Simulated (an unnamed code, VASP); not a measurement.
# HgTe: VASP beside the unnamed code

The input POSCAR:

```
HgTe
1.0
    0.0000000000      3.2145000000      3.2145000000
    3.2145000000      0.0000000000      3.2145000000
    3.2145000000      3.2145000000      0.0000000000
Hg Te
1 1
Direct
    0.0000000000      0.0000000000      0.0000000000
    0.7500000000      0.7500000000      0.7500000000
```

The input INCAR.step1:

```
SYSTEM = HgTe
ALGO     = Normal         ! electronic algorithm
EDIFF    = 1E-5           ! SCF threshold, eV
ENCUT    = 520            ! plane-wave cutoff, eV
GGA      = PE             ! functional
ISIF     = 2              ! what is computed and relaxed
ISMEAR   = -1             ! smearing method
LASPH    = .True.         ! aspherical terms in the spheres
LREAL    = .False.        ! projectors in reciprocal space
LWAVE    = .True.         ! write WAVECAR
NBANDS   = 16             ! bands
NELM     = 60             ! most SCF steps
PREC     = Accurate       ! precision mode
SIGMA    = 0.05           ! smearing width, eV
```

INCAR.step2

```
SYSTEM = HgTe
ALGO     = Normal         ! electronic algorithm
EDIFF    = 1E-6           ! SCF threshold, eV
ENCUT    = 520            ! plane-wave cutoff, eV
GGA      = PE             ! functional
HFSCREEN = 0.2079         ! screening, 1/A
ISIF     = 2              ! what is computed and relaxed
ISMEAR   = -1             ! smearing method
ISTART   = 1            
LASPH    = .True.         ! aspherical terms in the spheres
LCHARG   = .True.         ! write CHGCAR
LELF     = .True.         ! ELF
LHFCALC  = .True.         ! exact exchange
LREAL    = .False.        ! projectors in reciprocal space
LVHAR    = .True.       
LWAVE    = .False.        ! write WAVECAR
NBANDS   = 16             ! bands
NELM     = 60             ! most SCF steps
PREC     = Accurate       ! precision mode
PRECFOCK = Normal       
SIGMA    = 0.05           ! smearing width, eV
```

File KPOINTS:

```
k-points
0
Gamma
  4 4 4
  0 0 0
```

The input input.yaml:

```yaml
crystal:
  lattice:
    - [0.0, 3.2145, 3.2145]
    - [3.2145, 0.0, 3.2145]
    - [3.2145, 3.2145, 0.0]
  atoms:
    - { symbol: Hg, position: [0.0, 0.0, 0.0] }
    - { symbol: Te, position: [0.75, 0.75, 0.75] }
hamiltonian:
  xc: hse06
  pseudopotentials: { kind: paw }
kpoints:
  mp_grid: { grid: [4, 4, 4] }
  band_path:
    path:
      - [[0.0, 0.0, 0.0], [0.5, 0.0, 0.5], [0.5, 0.25, 0.75], [0.375, 0.375, 0.75], [0.0, 0.0, 0.0], [0.5, 0.5, 0.5], [0.625, 0.25, 0.625], [0.5, 0.25, 0.75], [0.5, 0.5, 0.5], [0.375, 0.375, 0.75]]
      - [[0.625, 0.25, 0.625], [0.5, 0.0, 0.5]]
    npoints: 4
scf:
  occupations: { method: fermi_dirac, width: 0.05 }
  n_extra_bands: 6
output:
  forces: true
  stress: true
  eigenvalues: true
  fatbands: false
```

Alike in both runs: functional HSE06; k mesh 4 × 4 × 4; occupations fermi-dirac, width 0.05 eV; no spin polarisation.

```csv
,VASP,unnamed code
version,VASP 6.6.1,unnamed code
potentials or method,"VASP PAW PBE potentials, release 64 (Hg, Te)",unnamed-code PAW
plane-wave cutoff (eV),520,420
valence electrons in the cell,18,36
task,single point,band structure
```

```csv
,VASP,unnamed code,unnamed code less VASP
gap on the k mesh at the Fermi level (eV),none,none,-
pressure (GPa),3.4,3.4,-0.01
```

A gap of «none» marks a metal or a gap that the smearing closes. VASP's potentials hold 18 valence electrons a cell and the unnamed code's 36, so a difference there can come from the potentials and not from the codes.

The k mesh is coarse, so the values compare programs but aren't converged. Neither program's run includes spin-orbit coupling.

How long it took:

- unnamed code: 120 s of wall time on 2 threads of an Arm Neoverse V2, started by `dft run input.yaml --threads 2 --pin off --max-ram 5632MiB --backend cpu --events-out ev --progress --plain --runs-dir out`.

Each run was timed once on a host shared with other jobs, which can slow it. A run may also have computed things that aren't shown. The unnamed code was a development build. These times show the scale of the cost.
